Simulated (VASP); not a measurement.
# TaMo2C3 (R3m) in VASP: notebook

Runs on TaMo2C3. Level: PBE. Tasks: single point.

Everything below comes from runs of VASP 6.6.1. Logs are shortened: lines on timing, memory, paths and dates and some standing lists are left out, and cuts for length are marked.

**1. The cell of the first run**

It takes space group R3m (No. 160, trigonal). The conventional cell has a = 5.002 Å, b = 5.002 Å, c = 13.840 Å, α = 90.00°, β = 90.00°, γ = 120.00°. Ta (site symmetry 3m) has 9 Mo at 2.89 to 3.76 Å and 9 C at 2.90 to 3.37 Å within 3.8 Å. Within 2.0 Å of Mo (site symmetry 3m) lie 3 C at 1.53 Å. Within 2.9 Å of Mo (site symmetry 3m) lie 3 C at 2.18 Å and 1 Mo at 2.40 Å. Within 2.0 Å of C (site symmetry m) lie 1 Mo at 1.53 Å and 2 C at 1.68 Å.

The cell was generated, and may not be a known phase.

**2. Single point, PBE**

INCAR reads:

```
SYSTEM = TaMo2C3
  PREC = Accurate
  ENCUT = 520
  EDIFF = 1E-7
  ISMEAR = 0
  SIGMA = 0.1
  LREAL = .False.
  LASPH = .True.
  NELM = 60
  ALGO = Normal
  ISIF = 2
  LWAVE = .False.
  LCHARG = .True.
  GGA = PE
  LELF = .True.
  LVHAR = .True.
  NBANDS = 34
```

KPOINTS reads:

```
regular mesh
0
Gamma
  6 6 6
  0 0 0
```

POSCAR reads:

```
TaMo2C3
1.0
    2.5008457000      1.4438639400      4.6134555600
   -2.5008457000      1.4438639400      4.6134555600
    0.0000000000     -2.8877278700      4.6134555600
Ta Mo C
1 2 3
Direct
    0.8855606100      0.8855606100      0.8855606100
    0.5660089700      0.5660089700      0.5660089700
    0.3928386000      0.3928386000      0.3928386000
    0.5403961800      0.8754582400      0.5403961800
    0.5403961800      0.5403961800      0.8754582400
    0.8754582400      0.5403961800      0.5403961800
```

Potentials or basis: VASP PAW PBE potentials, release 64 (Ta_pv, Mo_sv, C).

Run with:

```sh
cat potpaw_PBE.64/Ta_pv/POTCAR potpaw_PBE.64/Mo_sv/POTCAR potpaw_PBE.64/C/POTCAR > POTCAR
mpirun -np 1 vasp_std > vasp.out
```

OUTCAR:

```text
SYSTEM = TaMo2C3
   PREC = Accurate
   ENCUT = 520
   EDIFF = 1E-7
   ISMEAR = 0
   LREAL = .False.
   LASPH = .True.
   NELM = 60
   ISIF = 2
   GGA = PE

 ion  position               nearest neighbor table
   1  0.886  0.886  0.886-   2 2.89   2 2.89   2 2.89
   2  0.566  0.566  0.566-   5 1.53   4 1.53   6 1.53   3 2.40   1 2.89   1 2.89   1 2.89
   3  0.393  0.393  0.393-   5 2.18   4 2.18   6 2.18   2 2.40
   4  0.540  0.875  0.540-   2 1.53   5 1.68   6 1.68   3 2.18
   5  0.540  0.540  0.875-   2 1.53   4 1.68   6 1.68   3 2.18
   6  0.875  0.540  0.540-   2 1.53   5 1.68   4 1.68   3 2.18

  LATTYP: Found a trigonal (rhomboedric) cell.
 ALAT       =     5.4426964362
 COS(alpha) =     0.5777442576

  Lattice vectors:

 A1 = (   2.5008457000,   1.4438639400,   4.6134555600)
 A2 = (  -2.5008457000,   1.4438639400,   4.6134555600)
 A3 = (   0.0000000000,  -2.8877278700,   4.6134555600)

Analysis of symmetry for initial positions (statically):
=====================================================================
 Subroutine PRICEL returns:
 Original cell was already a primitive cell.

 Routine SETGRP: Setting up the symmetry group for a
 trigonal (rhombohedral) supercell.

 Subroutine GETGRP returns: Found  6 space group operations
 (whereof  6 operations were pure point group operations)
 out of a pool of 12 trial point group operations.

The static configuration has the point symmetry C_3v.

Analysis of symmetry for dynamics (positions and initial velocities):
=====================================================================
 Subroutine PRICEL returns:
 Original cell was already a primitive cell.

 Routine SETGRP: Setting up the symmetry group for a
 trigonal (rhombohedral) supercell.

 Subroutine GETGRP returns: Found  6 space group operations
 (whereof  6 operations were pure point group operations)
 out of a pool of 12 trial point group operations.

The dynamic configuration has the point symmetry C_3v.

 Subroutine INISYM returns: Found  6 space group operations
 (whereof  6 operations are pure point group operations),
 and found     1 'primitive' translations

----------------------------------------------------------------------------------------

                                     Primitive cell

  volume of cell :      99.9518

  direct lattice vectors                    reciprocal lattice vectors
     2.500845700  1.443863940  4.613455560     0.199932367  0.115431006  0.072252421
    -2.500845700  1.443863940  4.613455560    -0.199932367  0.115431006  0.072252421
     0.000000000 -2.887727870  4.613455560     0.000000000 -0.230862012  0.072252421

  length of vectors
     5.442696436  5.442696436  5.442696432     0.241904280  0.241904280  0.241904280

  position of ions in fractional coordinates (direct lattice)
     0.885560610  0.885560610  0.885560610
     0.566008970  0.566008970  0.566008970
     0.392838600  0.392838600  0.392838600
     0.540396180  0.875458240  0.540396180
     0.540396180  0.540396180  0.875458240
     0.875458240  0.540396180  0.540396180

  ion indices of the primitive-cell ions
   primitive index   ion index
                 1           1
                 2           2
                 3           3
                 4           4
                 5           5
                 6           6

----------------------------------------------------------------------------------------

 KPOINTS: regular mesh

Automatic generation of k-mesh.
 Grid dimensions read from file:
 generate k-points for:    6    6    6

 Generating k-lattice:

  Cartesian coordinates                     Fractional coordinates (reciprocal lattice)
     0.033322061  0.019238501  0.012042070     0.166666667  0.000000000  0.000000000
    -0.033322061  0.019238501  0.012042070     0.000000000  0.166666667  0.000000000
     0.000000000 -0.038477002  0.012042070     0.000000000  0.000000000  0.166666667

  Length of vectors
     0.040317380  0.040317380  0.040317380

  Shift w.r.t. Gamma in fractional coordinates (k-lattice)
     0.000000000  0.000000000  0.000000000

 Subroutine IBZKPT returns following result:
 ===========================================

 Found     32 irreducible k-points:

 Following reciprocal coordinates:
            Coordinates               Weight
  0.000000  0.000000  0.000000      1.000000
  0.166667  0.000000 -0.000000      6.000000
  0.333333  0.000000 -0.000000      6.000000
  0.500000  0.000000  0.000000      3.000000
  0.166667  0.166667 -0.000000      6.000000
  0.333333  0.166667  0.000000     12.000000
[... 16 lines left out ...]
  0.500000  0.500000  0.166667      6.000000
 -0.333333  0.500000  0.166667     12.000000
 [... further k-points ...]
   k-points           NKPTS =     32   k-points in BZ     NKDIM =     32   number of bands    NBANDS=     34
   number of dos      NEDOS =    301   number of ions     NIONS =      6
   total plane-waves  NPLWV =  64000
   dimension x,y,z NGX =    40 NGY =   40 NGZ =   40
   dimension x,y,z NGXF=    80 NGYF=   80 NGZF=   80
   ions per type =               1   2   3
   NGX,Y,Z   is equivalent  to a cutoff of  12.22, 12.22, 12.22 a.u.
   NGXF,Y,Z  is equivalent  to a cutoff of  24.44, 24.44, 24.44 a.u.
 SYSTEM =  TaMo2C3
   PREC   = accura    normal or accurate (medium, high low for compatibility)
   ISTART =      0    job   : 0-new  1-cont  2-samecut
   ICHARG =      2    charge: 1-file 2-atom 10-const
   ISPIN  =      1    spin polarized calculation?
   LNONCOLLINEAR =      F non collinear calculations
   LSORBIT =      F    spin-orbit coupling
   LASPH  =      T    aspherical Exc in radial PAW
   ENCUT  =  520.0 eV  38.22 Ry    6.18 a.u.  10.12 10.12 10.12*2*pi/ulx,y,z
   NELM   =     60;   NELMIN=  2; NELMDL= -5     # of ELM steps
   EDIFF  = 0.1E-06   stopping-criterion for ELM
   LREAL  =      F    real-space projection
   EDIFFG = 0.1E-05   stopping-criterion for IOM
   NSW    =      0    number of steps for IOM
   IBRION =     -1    ionic relax: 0-MD 1-quasi-New 2-CG
   NFREE  =      0    steps in history (QN), initial steepest desc. (CG)
   ISIF   =      2    stress and relaxation
   ISYM   =      2    0-nonsym 1-usesym 2-fastsym
   POTIM  = 0.5000    time-step for ionic-motion
   TEBEG  =    0.0;   TEEND  =   0.0 temperature during run
   PSTRESS=    0.0 pullay stress
   NELECT =      51.0000    total number of electrons
   NUPDOWN=      -1.0000    fix difference up-down
   EMIN   =  10.00;   EMAX   =-10.00  energy-range for DOS
   EFERMI =   0.00;   METHOD = LEGACY
   ISMEAR =     0;   SIGMA  =   0.10  broadening in eV -4-tet -1-fermi 0-gaus
   EFERMI_NEDOS =   21; number of points for ismear=-14 and -15
   IALGO  =     38    algorithm
   IMIX   =      4    mixing-type and parameters
     AMIX     =   0.40;   BMIX     =  1.00
     AMIX_MAG =   1.60;   BMIX_MAG =  1.00
  volume/ion in A,a.u.               =      16.66       112.42
  Fermi-wavevector in a.u.,A,eV,Ry     =   1.308181  2.472104 23.284175  1.711339
  Thomas-Fermi vector in A             =   2.438866
   LORBIT       =      0    0 simple, 1 ext, 2 COOP (PROOUT), +10 PAW based schemes
   GGA     = PE    functional components
   LHFCALC =     F    Hartree Fock is set to
   AEXX    =    0.0000 exact exchange contribution
   IVDW    =     0    specifies the selected vdW correction
   LEPSILON=     F    determine dielectric tensor
   LRPA    =     F    only Hartree local field effects (RPA)
 non-spin polarized calculation
 Gauss-broadening in eV      SIGMA  =   0.10
  energy-cutoff  :      520.00
  volume of cell :       99.95
 maximum number of plane-waves:      2716
   NGX = 21   NGY = 21   NGZ = 21

 number of electron      50.9999999 magnetization

 Free energy of the ion-electron system (eV)
  ---------------------------------------------------
  ext. energy  EPLUGINS =         0.00000000
  ---------------------------------------------------
  free energy    TOTEN  =       -37.47907632 eV

  energy without entropy =      -37.44605704  energy(sigma->0) =      -37.46256668

 E-fermi :   5.6086     XC(G=0): -10.4955

 val. band max:        5.5873694754   @ k =   0.1667   0.0000  -0.0000
 cond. band min:       5.6187113301   @ k =   0.3333   0.3333   0.1667
 fundamental gap:      0.0313418547
 Fermi energy:         5.6085993321

 k-point     1 :       0.0000    0.0000    0.0000
  band No.  band energies     occupation
      1     -56.1266      2.00000
      2     -55.0806      2.00000
      3     -32.3593      2.00000
      4     -30.4991      2.00000
      5     -30.4991      2.00000
      6     -29.8580      2.00000
[... 26 lines left out ...]
     33       8.5559      0.00000
     34       8.5559      0.00000

 k-point     2 :       0.1667    0.0000   -0.0000
  band No.  band energies     occupation
      1     -56.1266      2.00000
      2     -55.0807      2.00000
      3     -32.3586      2.00000
      4     -30.5043      2.00000
      5     -30.4894      2.00000
      6     -29.8584      2.00000
[... 26 lines left out ...]
     33       8.4169      0.00000
     34       8.8726      0.00000

 k-point     3 :       0.3333    0.0000   -0.0000
  band No.  band energies     occupation
      1     -56.1266      2.00000
      2     -55.0807      2.00000
      3     -32.3570      2.00000
      4     -30.5145      2.00000
      5     -30.4690      2.00000
      6     -29.8590      2.00000
[... 26 lines left out ...]
     33       8.2975      0.00000
     34       8.7981      0.00000
[... 704 lines left out ...]
 k-point    23 :       0.5000    0.5000    0.1667
  band No.  band energies     occupation
      1     -56.1264      2.00000
      2     -55.0810      2.00000
      3     -32.3534      2.00000
      4     -30.5185      2.00000
      5     -30.4679      2.00000
      6     -29.8601      2.00000
[... 26 lines left out ...]
     33       8.6684      0.00000
     34       9.3425      0.00000

 k-point    24 :      -0.3333    0.5000    0.1667
  band No.  band energies     occupation
      1     -56.1265      2.00000
      2     -55.0809      2.00000
      3     -32.3538      2.00000
      4     -30.5280      2.00000
      5     -30.4507      2.00000
      6     -29.8603      2.00000
[... 26 lines left out ...]
     33       8.5380      0.00000
     34       9.3288      0.00000

 [... further k-points ...]

------------------------ aborting loop because EDIFF is reached ----------------------------------------

  FORCE on cell =-STRESS in cart. coord.  units (eV):
  Direction    XX          YY          ZZ          XY          YZ          ZX
  --------------------------------------------------------------------------------------
  -------------------------------------------------------------------------------------
  Total       15.0367450     15.0367449     61.0964773      0.0000000      0.0000000      0.0000000
  in kB      241.0314194    241.0314190    979.3456413      0.0000000      0.0000007      0.0000000
  external PRESSURE =     487.1361599 kB  Pullay stress =       0.0000000 kB

 VOLUME and BASIS-vectors are now :
 -----------------------------------------------------------------------------
  energy-cutoff  :      520.00
  volume of cell :       99.95
      direct lattice vectors                 reciprocal lattice vectors
     2.500845700  1.443863940  4.613455560     0.199932367  0.115431006  0.072252421
    -2.500845700  1.443863940  4.613455560    -0.199932367  0.115431006  0.072252421
     0.000000000 -2.887727870  4.613455560     0.000000000 -0.230862012  0.072252421

 POSITION                                       TOTAL-FORCE (eV/Angst)
 -----------------------------------------------------------------------------------
      0.00000      0.00000     12.25648         0.000000     -0.000000     -0.326292
      0.00000      0.00000      7.83377         0.000000     -0.000000    -47.827237
      0.00000      0.00000      5.43703         0.000000     -0.000000     -5.077957
     -0.83794      0.48378      9.02508       -14.997008      8.658527     17.743829
      0.00000     -0.96757      9.02508         0.000000    -17.317054     17.743829
      0.83794      0.48378      9.02508        14.997008      8.658527     17.743829
 -----------------------------------------------------------------------------------
    total drift:                                0.000000      0.000000     -0.000416

  FREE ENERGIE OF THE ION-ELECTRON SYSTEM (eV)
  ---------------------------------------------------
  free  energy   TOTEN  =       -37.4790763170 eV

  energy  without entropy=      -37.4460570444  energy(sigma->0) =      -37.46256668
```

Wall time 87 s (1 thread of AMD EPYC 9R45 (Zen 5), shared host); peak memory 0.26 GiB.

Results:

- Free energy: -37.4791 eV
- Pressure: 48.7 GPa
- Largest force: 47.827 eV/Å
- Band gap on the k mesh: zero (an odd number of electrons rules out a gap without spin polarisation)

Forces on the atoms (eV/Å):
```
Ta    0.000   0.000  -0.326
Mo    0.000   0.000 -47.827
Mo    0.000   0.000  -5.078
C   -14.997   8.659  17.744
C     0.000 -17.317  17.744
C    14.997   8.659  17.744
```

Caveat: atoms lie so close that the PAW spheres overlap strongly, which falsifies energies and pressures; the stress differs along the axes, from 24 to 98 GPa; spin-orbit coupling is left out, which moves the levels of the heavy elements; an odd number of electrons without spin polarisation forces a metal; a magnetic or distorted state may lie lower.

[end of part 1 of 2]

The gap in the log of VASP goes by the Fermi energy; the results here count the filled bands.